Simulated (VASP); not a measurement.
Set up this calculation in VASP 6.6.1, as the native input.

- Task: single point
- Functional: PBE
- Potentials or basis: VASP PAW PBE potentials, release 64 (Tm, Cl)
- Cutoff: 600 eV
- k mesh: 6 × 6 × 6
- Occupations: gaussian, width 0.1 eV
- Spin: no spin polarisation
- Dipole correction: no
- Further INCAR settings: ALGO = Normal; EDIFF = 1e-06; NBANDS = 22

The structure of TmCl lies in POSCAR:

```
TmCl
1.0
    3.4519715976      0.0000000000      0.0000000000
    0.0000000000      3.4519715976      0.0000000000
    0.0000000000      0.0000000000      3.4519715976
Tm Cl
1 1
Direct
    0.0000000000      0.0000000000      0.0000000000
    0.5000000000      0.5000000000      0.5000000000
```

The cell was generated, and may not be a known phase.

One way to write it, as run:

INCAR

```
ALGO = Normal
EDIFF = 1E-6
ENCUT = 600
GGA = PE
GGA_COMPAT = False
ISIF = 2
ISMEAR = 0
LASPH = True
LCHARG = True
LELF = True
LMAXMIX = 6
LREAL = False
LVHAR = True
LWAVE = False
NBANDS = 22
NELM = 200
PREC = Accurate
SIGMA = 0.1
```

KPOINTS

```
k-points
0
Gamma
  6 6 6
```

Potentials or basis: VASP PAW PBE potentials, release 64 (Tm, Cl).

Command:

```bash
$ cat potpaw_PBE.64/Tm/POTCAR potpaw_PBE.64/Cl/POTCAR > POTCAR
$ mpirun -np 1 vasp_std > vasp.out
```

It gave:

```
Pressure               : 1.8 GPa
Band gap on the k mesh : zero (bands 15 and 16 overlap by 0.01 eV)
```

Caveat: spin-orbit coupling is left out, which moves the levels of the heavy elements; the run has no spin polarisation; semilocal functionals describe open f shells poorly, which spoils levels, moments and volumes.

Run time: 2.2 min on 1 thread of Intel Xeon 8481C, on a shared host, peak memory 0.18 GiB.
